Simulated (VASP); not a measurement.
# SrO (Fm-3m) in VASP: vibrations by perturbation theory with LDA

Aim: the vibrations by perturbation theory of SrO with LDA.

Program: VASP 6.6.1. These are calculated values, not measurements. Logs are shortened: lines on timing, memory, paths and dates and some standing lists are left out, and cuts for length are marked.

**1. The cell of the first run**

Symmetry: Fm-3m, No. 225, cubic system. The conventional cell has a = 5.161 Å, b = 5.161 Å, c = 5.161 Å, α = 90.00°, β = 90.00°, γ = 90.00°. Within 3.4 Å of Sr (site symmetry m-3m) lie 6 O at 2.58 Å. Within 3.4 Å of O (site symmetry m-3m) lie 6 Sr at 2.58 Å.

**2. Vibrations by perturbation theory, LDA**

The input, INCAR:

```
  PREC = Accurate
  ENCUT = 600
  EDIFF = 1E-8
  ISMEAR = 0
  SIGMA = 0.01
  LREAL = F
  LASPH = T
  NELM = 120
  ALGO = Normal
  ISIF = 2
  LWAVE = F
  LCHARG = F
  IBRION = 8
  NSW = 1
  LEPSILON = T
  GGA_COMPAT = F
```

The input, KPOINTS:

```
regular mesh
0
Gamma
  8 8 8
```

The input, POSCAR:

```
SrO
1.0
    0.0000000000      2.5806600000      2.5806600000
    2.5806600000      0.0000000000      2.5806600000
    2.5806600000      2.5806600000      0.0000000000
Sr O
1 1
Direct
    0.0000000000      0.0000000000      0.0000000000
    0.5000000000      0.5000000000      0.5000000000
```

Potentials or basis: VASP PAW LDA potentials, release 64 (Sr_sv, O).

Run with:

```sh
$ cat potpaw_LDA.64/Sr_sv/POTCAR potpaw_LDA.64/O/POTCAR > POTCAR
$ mpirun -np 1 vasp_std > vasp.out
```

OUTCAR:

```text
PREC = Accurate
   ENCUT = 600
   EDIFF = 1E-8
   ISMEAR = 0
   LREAL = F
   LASPH = T
   NELM = 120
   ISIF = 2
   IBRION = 8
   NSW = 1
   LEPSILON = T

 ion  position               nearest neighbor table
   1  0.000  0.000  0.000-   2 2.58   2 2.58   2 2.58   2 2.58   2 2.58   2 2.58
   2  0.500  0.500  0.500-   1 2.58   1 2.58   1 2.58   1 2.58   1 2.58   1 2.58

  LATTYP: Found a face centered cubic cell.
 ALAT       =     5.1613200000

  Lattice vectors:

 A1 = (   0.0000000000,   2.5806600000,   2.5806600000)
 A2 = (   2.5806600000,   0.0000000000,   2.5806600000)
 A3 = (   2.5806600000,   2.5806600000,   0.0000000000)

Analysis of symmetry for initial positions (statically):
=====================================================================
 Subroutine PRICEL returns:
 Original cell was already a primitive cell.

 Routine SETGRP: Setting up the symmetry group for a
 face centered cubic supercell.

 Subroutine GETGRP returns: Found 48 space group operations
 (whereof 48 operations were pure point group operations)
 out of a pool of 48 trial point group operations.

The static configuration has the point symmetry O_h .

Analysis of symmetry for dynamics (positions and initial velocities):
=====================================================================
 Subroutine PRICEL returns:
 Original cell was already a primitive cell.

 Routine SETGRP: Setting up the symmetry group for a
 face centered cubic supercell.

 Subroutine GETGRP returns: Found 48 space group operations
 (whereof 48 operations were pure point group operations)
 out of a pool of 48 trial point group operations.

The dynamic configuration has the point symmetry O_h .

 Subroutine INISYM returns: Found 48 space group operations
 (whereof 48 operations are pure point group operations),
 and found     1 'primitive' translations

----------------------------------------------------------------------------------------

                                     Primitive cell

  volume of cell :      34.3734

  direct lattice vectors                    reciprocal lattice vectors
     0.000000000  2.580660000  2.580660000    -0.193748886  0.193748886  0.193748886
     2.580660000  0.000000000  2.580660000     0.193748886 -0.193748886  0.193748886
     2.580660000  2.580660000  0.000000000     0.193748886  0.193748886 -0.193748886

  length of vectors
     3.649604372  3.649604372  3.649604372     0.335582914  0.335582914  0.335582914

  position of ions in fractional coordinates (direct lattice)
     0.000000000  0.000000000  0.000000000
     0.500000000  0.500000000  0.500000000

  ion indices of the primitive-cell ions
   primitive index   ion index
                 1           1
                 2           2

----------------------------------------------------------------------------------------

 KPOINTS: regular mesh

Automatic generation of k-mesh.
 Grid dimensions read from file:
 generate k-points for:    8    8    8

 Generating k-lattice:

  Cartesian coordinates                     Fractional coordinates (reciprocal lattice)
    -0.024218611  0.024218611  0.024218611     0.125000000  0.000000000  0.000000000
     0.024218611 -0.024218611  0.024218611     0.000000000  0.125000000  0.000000000
     0.024218611  0.024218611 -0.024218611     0.000000000  0.000000000  0.125000000

  Length of vectors
     0.041947864  0.041947864  0.041947864

  Shift w.r.t. Gamma in fractional coordinates (k-lattice)
[... 469 lines left out ...]
  in kB      -46.7173835    -46.7173835    -46.7173835     -0.0000000      0.0000000      0.0000000
  external PRESSURE =     -46.7173835 kB  Pullay stress =       0.0000000 kB

 VOLUME and BASIS-vectors are now :
 -----------------------------------------------------------------------------
  energy-cutoff  :      600.00
  volume of cell :       34.37
      direct lattice vectors                 reciprocal lattice vectors
     0.000000000  2.580660000  2.580660000    -0.193748886  0.193748886  0.193748886
     2.580660000  0.000000000  2.580660000     0.193748886 -0.193748886  0.193748886
     2.580660000  2.580660000  0.000000000     0.193748886  0.193748886 -0.193748886

 POSITION                                       TOTAL-FORCE (eV/Angst)
 -----------------------------------------------------------------------------------
      0.00000      0.00000      0.00000         0.000000      0.000000      0.000000
      2.58066      2.58066      2.58066        -0.000000     -0.000000     -0.000000
 -----------------------------------------------------------------------------------
    total drift:                                0.000000      0.000000      0.000000

  FREE ENERGIE OF THE ION-ELECTRON SYSTEM (eV)
  ---------------------------------------------------
  free  energy   TOTEN  =       -13.3660536332 eV

  energy  without entropy=      -13.3660536332  energy(sigma->0) =      -13.36605363

 HEAD OF MICROSCOPIC STATIC DIELECTRIC TENSOR (INDEPENDENT PARTICLE, excluding Hartree and local field effects)
 ------------------------------------------------------
           4.093742     0.000000    -0.000000
           0.000000     4.093742     0.000000
          -0.000000     0.000000     4.093742
 ------------------------------------------------------

 Free energy of the ion-electron system (eV)
  ---------------------------------------------------
  ---------------------------------------------------
  free energy    TOTEN  =        -0.29153576 eV

  energy without entropy =       -0.29153576

------------------------ aborting loop because EDIFF is reached ----------------------------------------

--------------------------------------- Ionic step        2  -------------------------------------------

------------------------ aborting loop because EDIFF is reached ----------------------------------------

--------------------------------------- Ionic step        3  -------------------------------------------

------------------------ aborting loop because EDIFF is reached ----------------------------------------

 PIEZOELECTRIC TENSOR FIELD DIRECTION 3  (e Angst)
 -----------------------------------------------------------------------------
     0.00001  0.00000  0.00000           ( -0.00001  0.00000  0.00000)
     0.00000  0.00001  0.00000           (  0.00000 -0.00001  0.00000)
     0.00000 -0.00000 -0.00081           (  0.00000  0.00000 -0.00001)

 PIEZOELECTRIC TENSOR FIELD DIRECTION 3  (C/m^2)
 -----------------------------------------------------------------------------
     0.00001  0.00000  0.00000
     0.00000  0.00001  0.00000
     0.00000 -0.00000 -0.00038

--------------------------------------- Ionic step        4  -------------------------------------------

------------------------ aborting loop because EDIFF is reached ----------------------------------------

[... ionic steps 5 to 6 ...]

--------------------------------------- Ionic step        7  -------------------------------------------

 Free energy of the ion-electron system (eV)
  ---------------------------------------------------
  ---------------------------------------------------
  free energy    TOTEN  =        -0.35898972 eV

  energy without entropy =       -0.35898972

------------------------ aborting loop because EDIFF is reached ----------------------------------------

 INTERNAL STRAIN TENSOR  FOR ION    2  DIRECTION 1   (eV/Angst):
 -----------------------------------------------------------------------------
     0.00152  0.00000  0.00000
    -0.00000 -0.00366  0.00000
    -0.00000  0.00000 -0.00366

 MACROSCOPIC STATIC DIELECTRIC TENSOR (including local field effects in DFT)
 ------------------------------------------------------
           3.872621    -0.000000     0.000000
          -0.000000     3.872621     0.000000
          -0.000000    -0.000000     3.872621
 ------------------------------------------------------

 PIEZOELECTRIC TENSOR (including local field effects)  for field in x, y, z        (e  Angst)
          XX          YY          ZZ          XY          YZ          ZX
  --------------------------------------------------------------------------------
  x     0.00000     0.00000     0.00000     0.00000     0.00000     0.00000
  y     0.00000     0.00000     0.00000     0.00000     0.00000     0.00000
  z     0.00000     0.00000     0.00000     0.00000     0.00000     0.00000

 PIEZOELECTRIC TENSOR (including local field effects)  for field in x, y, z        (C/m^2)
          XX          YY          ZZ          XY          YZ          ZX
  --------------------------------------------------------------------------------
  x     0.00000     0.00000     0.00000     0.00000     0.00000     0.00000
  y     0.00000     0.00000     0.00000     0.00000     0.00000     0.00000
  z     0.00000     0.00000     0.00000     0.00000     0.00000     0.00000

 BORN EFFECTIVE CHARGES (including local field effects) (in |e|, cummulative output)
 ---------------------------------------------------------------------------------
 ion    1
    1     2.44611    -0.00000     0.00000
    2    -0.00000     2.44611     0.00000
    3     0.00000    -0.00000     2.44611
 ion    2
    1    -2.44611     0.00000    -0.00000
    2     0.00000    -2.44611    -0.00000
    3     0.00000     0.00000    -2.44611

 INTERNAL STRAIN TENSOR FOR ION    2 for displacements in x,y,z  (eV/Angst):
          X           Y           Z          XY          YZ          ZX
  --------------------------------------------------------------------------------
  x     0.00000     0.00000     0.00000     0.00000     0.00000     0.00000
  y     0.00000     0.00000     0.00000     0.00000     0.00000     0.00000
  z     0.00000     0.00000     0.00000     0.00000     0.00000     0.00000

 SECOND DERIVATIVES (NOT SYMMETRIZED)
 ------------------------------------
               1X          1Y          1Z          2X          2Y          2Z
  1X    -1.762538    0.000000    0.000000    1.762538    0.000000    0.000000
  1Y     0.000000   -1.762538    0.000000    0.000000    1.762538    0.000000
  1Z     0.000000    0.000000   -1.762538    0.000000    0.000000    1.762538
  2X     1.748048    0.000000    0.000000   -1.748048    0.000000    0.000000
  2Y     0.000000    1.748048    0.000000    0.000000   -1.748048    0.000000
  2Z     0.000000    0.000000    1.748048    0.000000    0.000000   -1.748048

 Eigenvectors and eigenvalues of the dynamical matrix
 ----------------------------------------------------

   1 f  =    5.622970 THz    35.330165 2PiTHz  187.562101 cm-1    23.254726 meV
             X         Y         Z           dx          dy          dz
      0.000000  0.000000  0.000000     0.000535    0.023757    0.393609
      2.580660  2.580660  2.580660    -0.001247   -0.055365   -0.917301
[... 21 lines left out ...]
   6 f/i=    0.008411 THz     0.052846 2PiTHz    0.280550 cm-1     0.034784 meV
             X         Y         Z           dx          dy          dz
      0.000000  0.000000  0.000000     0.125275   -0.908867   -0.052664
      2.580660  2.580660  2.580660     0.053755   -0.389991   -0.022598

--------------------------------------------------------------------------------------------------------

 MACROSCOPIC STATIC DIELECTRIC TENSOR IONIC CONTRIBUTION
 ------------------------------------------------------
          17.944900    -0.000000     0.000000
          -0.000000    17.944900    -0.000000
           0.000000    -0.000000    17.944900
 ------------------------------------------------------

 ELASTIC MODULI CONTR FROM IONIC RELAXATION (kBar)
 Direction    XX          YY          ZZ          XY          YZ          ZX
 --------------------------------------------------------------------------------
 XX           0.0000      0.0000      0.0000      0.0000      0.0000      0.0000
 YY           0.0000      0.0000      0.0000      0.0000      0.0000      0.0000
 ZZ           0.0000      0.0000      0.0000      0.0000      0.0000      0.0000
 XY           0.0000      0.0000      0.0000      0.0000      0.0000      0.0000
 YZ           0.0000      0.0000      0.0000      0.0000      0.0000      0.0000
 ZX           0.0000      0.0000      0.0000      0.0000      0.0000      0.0000
 --------------------------------------------------------------------------------

 PIEZOELECTRIC TENSOR IONIC CONTR  for field in x, y, z        (C/m^2)
          XX          YY          ZZ          XY          YZ          ZX
  --------------------------------------------------------------------------------
  x     0.00000     0.00000     0.00000     0.00000     0.00000     0.00000
  y     0.00000     0.00000     0.00000     0.00000     0.00000     0.00000
  z     0.00000     0.00000     0.00000     0.00000     0.00000     0.00000
```

Run time: 4.8 min. Hardware: 1 thread of Intel Xeon 8481C, shared host; peak memory 0.24 GiB.

Results:

- Electronic dielectric tensor (diagonal): 3.87
- Born charges (mean of the diagonal): Sr +2.45; O -2.45 e
- Highest phonon frequency at Γ, LO-TO splitting left out: 188 cm⁻¹

Phonon frequencies in cm⁻¹ (negative: imaginary):
| q point | frequencies |
| --- | --- |
| (0.000, 0.000, 0.000) | 0 0 0 188 188 188 |

Electronic dielectric tensor:
```
3.87 0.00 0.00
0.00 3.87 0.00
0.00 0.00 3.87
```

Born effective charge tensors (e):
atom 1, Sr
```
2.45 0.00 0.00
0.00 2.45 0.00
0.00 0.00 2.45
```
atom 2, O
```
-2.45  0.00  0.00
 0.00 -2.45  0.00
 0.00  0.00 -2.45
```

Caveat: the cell stands under pressure or tension, which shifts response properties.
